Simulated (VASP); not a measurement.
Here is a VASP 6.6.1 calculation.

Contents of INCAR:

```
ALGO     = Normal         # electronic algorithm
DIPOL    = 0.5 0.5 0.309
EDIFF    = 1E-6           # SCF threshold, eV
ENCUT    = 520            # plane-wave cutoff, eV
GGA      = PE             # functional
IDIPOL   = 3            
ISIF     = 2              # what is computed and relaxed
ISMEAR   = -1             # smearing method
LASPH    = True           # aspherical terms in the spheres
LCHARG   = False          # write CHGCAR
LDIPOL   = True         
LREAL    = False          # projectors in reciprocal space
LWAVE    = False          # write WAVECAR
NBANDS   = 18             # bands
NELM     = 60             # most SCF steps
PREC     = Accurate       # precision mode
SIGMA    = 0.02           # smearing width, eV
```

The input KPOINTS:

```
k-points
0
Gamma
  12 12 1
```

Contents of POSCAR:

```
NiSO
1.0
    3.4827080371      0.0000000000      0.0000000000
   -1.7413540185      3.0161136341      0.0000000000
    0.0000000000      0.0000000000     29.0965856008
Ni O S
1 1 1
Direct
    0.3333333333      0.6666666667      0.3089145960
    0.6666666667      0.3333333333      0.3382110652
    0.6666666667      0.3333333333      0.2808182690
```

Potentials or basis: VASP PAW PBE potentials, release 64 (Ni, O, S).

Launch:

```bash
$ cat potpaw_PBE.64/Ni/POTCAR potpaw_PBE.64/O/POTCAR potpaw_PBE.64/S/POTCAR > POTCAR
$ mpirun -np 1 vasp_std > vasp.out
```

**Question.** Predict the largest force.

**Answer.** 0.404 eV/Å.

**Question.** Predict the band gap on the k mesh.

**Answer.** 0.27 eV (least direct gap 0.70 eV).

Forces in eV/Å, atoms in the order of the input:
```
Ni   0.000  0.000 -0.045
O    0.000  0.000  0.404
S    0.000  0.000 -0.359
```

Caveat: the cell differs from its parent crystal (strain +2.0%); the run has no spin polarisation. Spin polarisation is off, so any magnetic state and its effect on volume and gap are missing.

The PBE single point behind this (3 atoms in its input) took 2.6 min of wall time on one MPI rank of virtual AMD Turin. The host was shared, so the time is rough.
